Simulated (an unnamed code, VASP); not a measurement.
**One calculation of NaI4, two programs**

```
Na I
1.0
     4.76825    0.00000    0.00000
     0.00000    4.76825    0.00000
     0.00000    0.00000    8.70043
Na I
1 4
Direct
  0.50000 0.50000 0.00000
  0.00000 0.50000 0.74097
  0.50000 0.00000 0.74097
  0.00000 0.50000 0.25903
  0.50000 0.00000 0.25903
```

Alike in both runs: functional PBE; dispersion D3(BJ); k mesh 8 × 8 × 6; occupations gaussian, width 0.1 eV; no spin polarisation.

The unnamed code relaxed the structure, and its values are those at the end. VASP's run is a single point on that final structure, the one shown.

```csv
,VASP,unnamed code
version,VASP 6.6.1,unnamed code
potentials or method,"VASP PAW PBE potentials, release 64 (Na_pv, I)","scalar-relativistic, plane waves, PAW"
plane-wave cutoff (eV),520,420
valence electrons in the cell,35,77
```

|  | VASP | unnamed code | unnamed code less VASP |
| --- | --- | --- | --- |
| gap on the k mesh at the Fermi level (eV) | none | none | - |
| pressure (GPa) | 0.0 | 0.0 | +0.01 |

A gap of «none» marks a metal or a gap that the smearing closes. VASP's potentials hold 35 valence electrons a cell and the unnamed code's 77, so a difference there can come from the potentials and not from the codes.

Neither program's run includes spin-orbit coupling.

Run times:

|  | unnamed code | VASP |
| --- | --- | --- |
| wall time | 257 s | not given |
| run on | 1 thread | 1 core |
| processor | Arm Neoverse N1 | Intel Xeon 8259CL |
| launch command | `dft run input.yaml --threads 1 --pin off --max-ram 2048MiB --backend cpu --events-out ev --progress --plain --runs-dir out` | `mpirun -np 1 vasp_std > vasp.out` |

Each run was timed once on a host shared with other jobs, which can slow it. The unnamed code's time covers its whole relaxation, of 4 steps. The unnamed code was a development build.
